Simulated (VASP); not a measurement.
Wanted: the native input for a VASP 6.6.1 run.

```
Task                   : relaxation of cell and atoms
Functional             : PBEsol
Potentials or basis    : VASP PAW PBE potentials, release 64 (Co)
Cutoff                 : 600 eV
k mesh                 : 14 × 14 × 14
Occupations            : fermi-dirac, width 0.1 eV
Spin                   : no spin polarisation
Dipole correction      : no
Further INCAR settings : ALGO = Normal; EDIFF = 1e-06; IBRION = 2; EDIFFG = -0.01; NSW = 80; ISIF = 3
```

The structure of Co lies in POSCAR:

```
Co
1.0
    2.2868488050      0.0000000000      0.0000000000
    0.0000000000      2.2868488050      0.0000000000
    0.0000000000      0.0000000000      2.2868488050
Co
1
Direct
    0.0000000000      0.0000000000      0.0000000000
```

One way to write it, as run:

INCAR

```
ALGO = Normal ; EDIFF = 1E-6
EDIFFG = -0.01 ; ENCUT = 600
GGA = PS ; IBRION = 2
ISIF = 3 ; ISMEAR = -1
LASPH = T ; LCHARG = F
LREAL = F ; LWAVE = F
NELM = 80 ; NSW = 80
PREC = Accurate ; SIGMA = 0.1
```

KPOINTS

```
k-points
0
Gamma
  14 14 14
```

Potentials or basis: VASP PAW PBE potentials, release 64 (Co).

Command:

```console
$ cat potpaw_PBE.64/Co/POTCAR > POTCAR
$ mpirun -np 1 vasp_std > vasp.out
```

It gave:

```
Relaxed volume                         : 11.33 Å³/atom
Relaxed cell                           : a = 2.246 Å, b = 2.246 Å, c = 2.246 Å, α = 90.00°, β = 90.00°, γ = 90.00°
Space group after relaxing (to 0.05 Å) : Pm-3m (No. 221)
Energy gained by relaxing              : 20.5 meV/atom
Ionic steps                            : 3
Pressure after relaxing                : -0.1 GPa
```

Caveat: the PAW data sets were made with another functional, which shifts forces and pressure a little; the run has no spin polarisation.

Run time: 40 s on 1 thread of AMD EPYC 7R13, with other jobs on the host, peak memory 0.11 GiB.
